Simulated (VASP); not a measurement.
# Mg3O: relaxation of cell and atoms with PBE

Crystal: Mg3O.

```
CELL_PARAMETERS angstrom
7.86547 0.00000 0.00000
-3.93273 6.81169 0.00000
0.00000 0.00000 2.85137
ATOMIC_POSITIONS crystal
Mg 0.21087 0.42175 0.25000
Mg 0.21087 0.78913 0.25000
Mg 0.57825 0.78913 0.25000
Mg 0.78913 0.57825 0.75000
Mg 0.78913 0.21087 0.75000
Mg 0.42175 0.21087 0.75000
O 0.33333 0.66667 0.75000
O 0.66667 0.33333 0.25000
```

The cell was generated, and may not be a known phase.

- Program: VASP 6.6.1
- Task: relaxation of cell and atoms
- Functional: PBE
- Potentials or basis: VASP PAW PBE potentials, release 64 (Mg, O)
- Cutoff: 600 eV
- k mesh: 3 × 3 × 6
- Occupations: gaussian, width 0.1 eV
- Spin: no spin polarisation
- Dipole correction: no
- Further INCAR settings: ALGO = Normal; EDIFF = 1e-06; IBRION = 2; EDIFFG = -0.04; NSW = 90; ISIF = 3

```json
{
  "Relaxed volume": "19.04 Å³/atom",
  "Relaxed cell": "a = 7.879 Å, b = 7.879 Å, c = 2.834 Å, α = 90.00°, β = 90.00°, γ = 120.00°",
  "Space group after relaxing (to 0.1 Å)": "P6_3/mmc (No. 194)",
  "Energy gained by relaxing": "0.4 meV/atom",
  "Ionic steps": "2",
  "Pressure after relaxing": "0.1 GPa",
  "Largest force after relaxing": "0.026 eV/Å",
  "Band gap on the k mesh": "zero (bands 12 and 13 overlap by 2.50 eV)"
}
```

Forces on the atoms (eV/Å):
```
Mg   0.000  0.026  0.000
Mg   0.022 -0.013  0.000
Mg  -0.022 -0.013  0.000
Mg   0.000 -0.026  0.000
Mg  -0.022  0.013  0.000
Mg   0.022  0.013  0.000
O    0.000  0.000  0.000
O    0.000  0.000  0.000
```

The path:
| step | energy change (eV) | largest force (eV/Å) | pressure (GPa) | volume (Å³) |
| --- | --- | --- | --- | --- |
| 1 | 0.0000 | 0.0045 | -0.17 | 152.77 |
| 2 | -0.0035 | 0.0257 | 0.09 | 152.32 |

Final structure:
```xyz
8
Lattice="7.8786 0.0000 0.0000 -3.9393 6.8230 0.0000 0.0000 0.0000 2.8336" Properties=species:S:1:pos:R:3 pbc="T T T"
Mg    0.0000    2.8778    0.7084
Mg   -1.4470    5.3841    0.7084
Mg    1.4470    5.3841    0.7084
Mg    3.9393    3.9452    2.1252
Mg    5.3863    1.4389    2.1252
Mg    2.4923    1.4389    2.1252
O     0.0000    4.5487    2.1252
O     3.9393    2.2743    0.7084
```

Levels at points of the mesh, in eV from the Fermi level:
```
           k point  band 8  band 9  band 10  band 11  band 12  band 13  band 14  band 15  band 16  band 17
(0.00, 0.00, 0.00)   -3.26   -3.25    -2.21    -2.21    -0.86    -0.86     0.26     1.44     2.02     3.16
(0.00, 0.00, 0.50)   -4.59   -0.33    -0.33     1.56     1.56     1.56     1.56     1.92     1.92     1.92
```

Wall time 44 s on 1 thread of Intel(R) Xeon(R) 6975P-C (Granite Rapids), on a shared host, peak memory 0.32 GiB.

Caveat: the k points lie up to 0.37 Å⁻¹ apart in the final cell, too coarse for converged energies and pressures of a metal.
